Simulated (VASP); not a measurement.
# NiSb (P4/mmm) in VASP: further runs

The runs below take NiSb through single point, relaxation of cell and atoms, with PBE.

Program: VASP 6.6.1. These are calculated values, not measurements. Logs are shortened: lines on timing, memory, paths and dates and some standing lists are left out, and cuts for length are marked.

## Step 1: The cell of the first run

The typed cell holds 2 atoms: a = 3.262 Å, b = 3.262 Å, c = 3.266 Å, α = 90.00°, β = 90.00°, γ = 90.00°.

## Step 2: Single point, PBE

Input file INCAR:

```
  ALGO = Normal
  EDIFF = 1E-7
  ENCUT = 520
  GGA = PE
  ISIF = 2
  ISMEAR = 0
  LASPH = T
  LCHARG = T
  LELF = T
  LREAL = F
  LVHAR = T
  LWAVE = F
  NBANDS = 14
  NELM = 60
  PREC = Accurate
  SIGMA = 0.1
```

Input file KPOINTS:

```
k-points
0
Gamma
  18 18 14
```

Input file POSCAR:

```
NiSb
1.0
    3.2623348760      0.0000000000      0.0000000000
    0.0000000000      3.2623348760      0.0000000000
    0.0000000000      0.0000000000      3.2655320637
Ni Sb
1 1
Direct
    0.5000000000      0.5000000000      0.5000000000
    0.0000000000      0.0000000000      0.0000000000
```

Potentials or basis: VASP PAW PBE potentials, release 64 (Ni, Sb).

Started as:

```
cat potpaw_PBE.64/Ni/POTCAR potpaw_PBE.64/Sb/POTCAR > POTCAR
mpirun -np 1 vasp_std > vasp.out
```

OUTCAR:

```text
EDIFF = 1E-7
   ENCUT = 520
   GGA = PE
   ISIF = 2
   ISMEAR = 0
   LASPH = T
   LREAL = F
   NELM = 60
   PREC = Accurate

 ion  position               nearest neighbor table
   1  0.500  0.500  0.500-   2 2.83   2 2.83   2 2.83   2 2.83   2 2.83   2 2.83   2 2.83   2 2.83

   2  0.000  0.000  0.000-   1 2.83   1 2.83   1 2.83   1 2.83   1 2.83   1 2.83   1 2.83   1 2.83

  LATTYP: Found a simple tetragonal cell.
 ALAT       =     3.2623348760
 C/A-ratio  =     1.0009800305

  Lattice vectors:

 A1 = (   3.2623348760,   0.0000000000,   0.0000000000)
 A2 = (   0.0000000000,   3.2623348760,   0.0000000000)
 A3 = (   0.0000000000,   0.0000000000,   3.2655320637)

Analysis of symmetry for initial positions (statically):
=====================================================================
 Subroutine PRICEL returns:
 Original cell was already a primitive cell.

 Routine SETGRP: Setting up the symmetry group for a
 simple tetragonal supercell.

 Subroutine GETGRP returns: Found 16 space group operations
 (whereof 16 operations were pure point group operations)
 out of a pool of 16 trial point group operations.

The static configuration has the point symmetry D_4h.

Analysis of symmetry for dynamics (positions and initial velocities):
=====================================================================
 Subroutine PRICEL returns:
 Original cell was already a primitive cell.

 Routine SETGRP: Setting up the symmetry group for a
 simple tetragonal supercell.

 Subroutine GETGRP returns: Found 16 space group operations
 (whereof 16 operations were pure point group operations)
 out of a pool of 16 trial point group operations.

The dynamic configuration has the point symmetry D_4h.

 Subroutine INISYM returns: Found 16 space group operations
 (whereof 16 operations are pure point group operations),
 and found     1 'primitive' translations

----------------------------------------------------------------------------------------

                                     Primitive cell

  volume of cell :      34.7545

  direct lattice vectors                    reciprocal lattice vectors
     3.262334876  0.000000000  0.000000000     0.306528924  0.000000000  0.000000000
     0.000000000  3.262334876  0.000000000     0.000000000  0.306528924  0.000000000
     0.000000000  0.000000000  3.265532064     0.000000000  0.000000000  0.306228811

  length of vectors
     3.262334876  3.262334876  3.265532064     0.306528924  0.306528924  0.306228811

  position of ions in fractional coordinates (direct lattice)
     0.500000000  0.500000000  0.500000000
     0.000000000  0.000000000  0.000000000

  ion indices of the primitive-cell ions
   primitive index   ion index
                 1           1
                 2           2

----------------------------------------------------------------------------------------

 KPOINTS: k-points

Automatic generation of k-mesh.
 Grid dimensions read from file:
 generate k-points for:   18   18   14

 Generating k-lattice:

  Cartesian coordinates                     Fractional coordinates (reciprocal lattice)
     0.017029385  0.000000000  0.000000000     0.055555556  0.000000000  0.000000000
     0.000000000  0.017029385  0.000000000     0.000000000  0.055555556  0.000000000
     0.000000000  0.000000000  0.021873486     0.000000000  0.000000000  0.071428571

  Length of vectors
     0.017029385  0.017029385  0.021873486

  Shift w.r.t. Gamma in fractional coordinates (k-lattice)
     0.000000000  0.000000000  0.000000000

 Subroutine IBZKPT returns following result:
 ===========================================

 Found    440 irreducible k-points:

 Following reciprocal coordinates:
            Coordinates               Weight
  0.000000  0.000000  0.000000      1.000000
  0.055556  0.000000  0.000000      4.000000
  0.111111  0.000000  0.000000      4.000000
  0.166667  0.000000  0.000000      4.000000
  0.222222  0.000000  0.000000      4.000000
  0.277778  0.000000  0.000000      4.000000
[... 16 lines left out ...]
  0.277778  0.111111  0.000000      8.000000
  0.333333  0.111111  0.000000      8.000000
 [... further k-points ...]
   k-points           NKPTS =    440   k-points in BZ     NKDIM =    440   number of bands    NBANDS=     14
   number of dos      NEDOS =    301   number of ions     NIONS =      2
   total plane-waves  NPLWV =  13824
   dimension x,y,z NGX =    24 NGY =   24 NGZ =   24
   dimension x,y,z NGXF=    48 NGYF=   48 NGZF=   48
   ions per type =               1   1
   NGX,Y,Z   is equivalent  to a cutoff of  12.23, 12.23, 12.22 a.u.
   NGXF,Y,Z  is equivalent  to a cutoff of  24.46, 24.46, 24.44 a.u.
 SYSTEM =  unknown system
   PREC   = accura    normal or accurate (medium, high low for compatibility)
   ISTART =      0    job   : 0-new  1-cont  2-samecut
   ICHARG =      2    charge: 1-file 2-atom 10-const
   ISPIN  =      1    spin polarized calculation?
   LNONCOLLINEAR =      F non collinear calculations
   LSORBIT =      F    spin-orbit coupling
   LASPH  =      T    aspherical Exc in radial PAW
   ENCUT  =  520.0 eV  38.22 Ry    6.18 a.u.   6.07  6.07  6.07*2*pi/ulx,y,z
   NELM   =     60;   NELMIN=  2; NELMDL= -5     # of ELM steps
   EDIFF  = 0.1E-06   stopping-criterion for ELM
   LREAL  =      F    real-space projection
   EDIFFG = 0.1E-05   stopping-criterion for IOM
   NSW    =      0    number of steps for IOM
   IBRION =     -1    ionic relax: 0-MD 1-quasi-New 2-CG
   NFREE  =      0    steps in history (QN), initial steepest desc. (CG)
   ISIF   =      2    stress and relaxation
   ISYM   =      2    0-nonsym 1-usesym 2-fastsym
   POTIM  = 0.5000    time-step for ionic-motion
   TEBEG  =    0.0;   TEEND  =   0.0 temperature during run
   PSTRESS=    0.0 pullay stress
   NELECT =      15.0000    total number of electrons
   NUPDOWN=      -1.0000    fix difference up-down
   EMIN   =  10.00;   EMAX   =-10.00  energy-range for DOS
   EFERMI =   0.00;   METHOD = LEGACY
   ISMEAR =     0;   SIGMA  =   0.10  broadening in eV -4-tet -1-fermi 0-gaus
   EFERMI_NEDOS =   21; number of points for ismear=-14 and -15
   IALGO  =     38    algorithm
   IMIX   =      4    mixing-type and parameters
     AMIX     =   0.40;   BMIX     =  1.00
     AMIX_MAG =   1.60;   BMIX_MAG =  1.00
  volume/ion in A,a.u.               =      17.38       117.27
  Fermi-wavevector in a.u.,A,eV,Ry     =   1.237186  2.337942 20.825466  1.530629
  Thomas-Fermi vector in A             =   2.371763
   LORBIT       =      0    0 simple, 1 ext, 2 COOP (PROOUT), +10 PAW based schemes
   GGA     = PE    functional components
   LHFCALC =     F    Hartree Fock is set to
   AEXX    =    0.0000 exact exchange contribution
   IVDW    =     0    specifies the selected vdW correction
   LEPSILON=     F    determine dielectric tensor
   LRPA    =     F    only Hartree local field effects (RPA)
 non-spin polarized calculation
 Gauss-broadening in eV      SIGMA  =   0.10
  energy-cutoff  :      520.00
  volume of cell :       34.75
 maximum number of plane-waves:       968
   NGX = 13   NGY = 13   NGZ = 13

 number of electron      15.0000021 magnetization

 Free energy of the ion-electron system (eV)
  ---------------------------------------------------
  ext. energy  EPLUGINS =         0.00000000
  ---------------------------------------------------
  free energy    TOTEN  =        -9.38865627 eV

  energy without entropy =       -9.38338005  energy(sigma->0) =       -9.38601816

 E-fermi :  10.0120     XC(G=0): -11.5663

 val. band max:       10.0051814726   @ k =   0.2778   0.2222   0.2143
 cond. band min:      10.0122524424   @ k =   0.2222   0.2222   0.3571
 fundamental gap:      0.0070709697
 Fermi energy:        10.0120489848

 k-point     1 :       0.0000    0.0000    0.0000
  band No.  band energies     occupation
      1      -3.0770      2.00000
      2       7.7061      2.00000
      3       7.7066      2.00000
      4       8.7089      2.00000
      5       8.7089      2.00000
      6       8.7094      2.00000
      7      10.9101      0.00000
      8      10.9352      0.00000
      9      10.9352      0.00000
     10      14.4716      0.00000
     11      16.5489      0.00000
     12      16.5567      0.00000
     13      25.7195      0.00000
     14      25.7221      0.00000

 k-point     2 :       0.0556    0.0000    0.0000
  band No.  band energies     occupation
      1      -3.0347      2.00000
      2       7.6607      2.00000
      3       7.7126      2.00000
      4       8.6671      2.00000
      5       8.6680      2.00000
      6       8.7091      2.00000
      7      10.5575      0.00000
      8      10.9987      0.00000
      9      11.0233      0.00000
     10      14.7133      0.00000
     11      16.5635      0.00000
     12      16.8423      0.00000
     13      24.7668      0.00000
     14      24.7873      0.00000

 k-point     3 :       0.1111    0.0000    0.0000
  band No.  band energies     occupation
      1      -2.9085      2.00000
      2       7.4676      2.00000
      3       7.7305      2.00000
      4       8.5594      2.00000
      5       8.5615      2.00000
      6       8.7097      2.00000
      7       9.8206      1.99323
      8      11.2465      0.00000
      9      11.2700      0.00000
     10      15.0756      0.00000
     11      16.6014      0.00000
     12      17.7266      0.00000
     13      23.6403      0.00000
     14      23.6615      0.00000

 k-point     4 :       0.1667    0.0000    0.0000
  band No.  band energies     occupation
      1      -2.7004      2.00000
      2       6.9742      2.00000
      3       7.7581      2.00000
      4       8.4205      2.00000
      5       8.4237      2.00000
      6       8.7107      2.00000
      7       9.2498      2.00000
      8      11.6173      0.00000
      9      11.6396      0.00000
     10      15.3379      0.00000
     11      16.6641      0.00000
     12      19.0497      0.00000
     13      22.5272      0.00000
     14      22.5491      0.00000

 k-point     5 :       0.2222    0.0000    0.0000
  band No.  band energies     occupation
      1      -2.4147      2.00000
      2       6.1564      2.00000
      3       7.7924      2.00000
      4       8.2781      2.00000
      5       8.2821      2.00000
      6       8.7118      2.00000
      7       9.0137      2.00000
      8      12.0799      0.00000
      9      12.1012      0.00000
     10      15.5680      0.00000
     11      16.7505      0.00000
[... 276 lines left out ...]
 k-point    22 :       0.2222    0.1111    0.0000
  band No.  band energies     occupation
      1      -2.2501      2.00000
      2       6.2651      2.00000
      3       7.6105      2.00000
      4       8.1555      2.00000
      5       8.2819      2.00000
      6       8.6606      2.00000
      7       9.1824      2.00000
      8      10.8322      0.00000
      9      12.2936      0.00000
     10      16.1437      0.00000
     11      18.0159      0.00000
     12      19.3665      0.00000
     13      20.7189      0.00000
     14      21.4861      0.00000

 k-point    23 :       0.2778    0.1111    0.0000
  band No.  band energies     occupation
      1      -1.8975      2.00000
      2       5.3401      2.00000
      3       7.6594      2.00000
      4       8.0961      2.00000
      5       8.1742      2.00000
      6       8.6640      2.00000
      7       9.0645      2.00000
      8      11.2600      0.00000
      9      12.7861      0.00000
     10      16.3392      0.00000
     11      18.1967      0.00000
     12      18.3661      0.00000
     13      20.4899      0.00000
     14      21.6379      0.00000

 k-point    24 :       0.3333    0.1111    0.0000
  band No.  band energies     occupation
      1      -1.4934      2.00000
      2       4.4233      2.00000
      3       7.7044      2.00000
      4       8.0383      2.00000
      5       8.0822      2.00000
      6       8.6686      2.00000
      7       9.0545      2.00000
      8      11.7272      0.00000
      9      13.3208      0.00000
     10      16.4964      0.00000
     11      17.4644      0.00000
     12      18.4590      0.00000
     13      19.5555      0.00000
     14      20.8755      0.00000

 [... further k-points ...]

------------------------ aborting loop because EDIFF is reached ----------------------------------------

  FORCE on cell =-STRESS in cart. coord.  units (eV):
  Direction    XX          YY          ZZ          XY          YZ          ZX
  --------------------------------------------------------------------------------------
  -------------------------------------------------------------------------------------
  Total       -0.0024386     -0.0024386     -0.0076637      0.0000000      0.0000000      0.0000000
  in kB       -0.1124174     -0.1124174     -0.3532970      0.0000000      0.0000000      0.0000000
  external PRESSURE =      -0.1927106 kB  Pullay stress =       0.0000000 kB

 VOLUME and BASIS-vectors are now :
 -----------------------------------------------------------------------------
  energy-cutoff  :      520.00
  volume of cell :       34.75
      direct lattice vectors                 reciprocal lattice vectors
     3.262334876  0.000000000  0.000000000     0.306528924  0.000000000  0.000000000
     0.000000000  3.262334876  0.000000000     0.000000000  0.306528924  0.000000000
     0.000000000  0.000000000  3.265532064     0.000000000  0.000000000  0.306228811

 POSITION                                       TOTAL-FORCE (eV/Angst)
 -----------------------------------------------------------------------------------
      1.63117      1.63117      1.63277         0.000000      0.000000      0.000000
      0.00000      0.00000      0.00000         0.000000      0.000000      0.000000
 -----------------------------------------------------------------------------------
    total drift:                                0.000000      0.000000     -0.000000

  FREE ENERGIE OF THE ION-ELECTRON SYSTEM (eV)
  ---------------------------------------------------
  free  energy   TOTEN  =        -9.3886562746 eV

  energy  without entropy=       -9.3833800483  energy(sigma->0) =       -9.38601816
```

Run time: 78 s. Hardware: 1 thread of AMD EPYC 9R45 (Zen 5), shared host; peak memory 0.31 GiB.

Results:

- Free energy: -9.3887 eV
- Pressure: 0.0 GPa
- Band gap on the k mesh: zero (an odd number of electrons rules out a gap without spin polarisation)

Caveat: spin-orbit coupling is left out, which moves the levels of the heavy elements; an odd number of electrons without spin polarisation forces a metal; a magnetic or distorted state may lie lower. Spin polarisation is off, so any magnetic state and its effect on volume and gap are missing.

## Step 3: Single point, PBE

Input file INCAR:

```
SYSTEM = NiSb
  PREC = Accurate
  ENCUT = 520
  EDIFF = 1E-6
  ISMEAR = 0
  SIGMA = 0.1
  LREAL = .FALSE.
  LASPH = .TRUE.
  NELM = 60
  ALGO = Normal
  ISIF = 2
  LWAVE = .FALSE.
  LCHARG = .FALSE.
  GGA = PE
  NBANDS = 14
```

Input file KPOINTS:

```
Automatic mesh
0
G
  18 18 18
  0 0 0
```

POSCAR is that of step 2.

Potentials or basis: VASP PAW PBE potentials, release 64 (Ni, Sb).

Started as:

```
cat potpaw_PBE.64/Ni/POTCAR potpaw_PBE.64/Sb/POTCAR > POTCAR
mpirun -np 1 vasp_std > vasp.out
```

Wall time 86 s (1 thread of AMD EPYC 9R45 (Zen 5), shared host); peak memory 0.36 GiB.

It converged, with:

```
Free energy            : -9.3882 eV
Pressure               : -0.1 GPa
Band gap on the k mesh : zero (an odd number of electrons rules out a gap without spin polarisation)
```

Levels at points of the mesh, in eV from the Fermi level:
```tsv
k point	band 4	band 5	band 6	band 7	band 8	band 9	band 10	band 11
(0.00, 0.00, 0.00)	-1.30	-1.30	-1.30	0.90	0.92	0.92	4.46	6.54
(0.50, 0.00, 0.00)	-2.11	-2.09	-1.30	-0.88	4.43	4.45	7.19	7.21
(0.50, 0.50, 0.00)	-2.66	-1.61	-1.61	-0.95	-0.62	0.33	4.85	9.66
(0.00, 0.00, 0.50)	-2.11	-2.09	-1.29	-0.89	4.44	4.44	7.20	7.21
(0.50, 0.00, 0.50)	-2.66	-1.61	-1.61	-0.95	-0.62	0.32	4.87	9.68
(0.50, 0.50, 0.50)	-4.48	-0.93	-0.93	1.11	1.11	1.11	1.41	1.42
```

Caveat: spin-orbit coupling is left out, which moves the levels of the heavy elements; an odd number of electrons without spin polarisation forces a metal; a magnetic or distorted state may lie lower. Spin polarisation is off, so any magnetic state and its effect on volume and gap are missing.

[end of part 1 of 2]
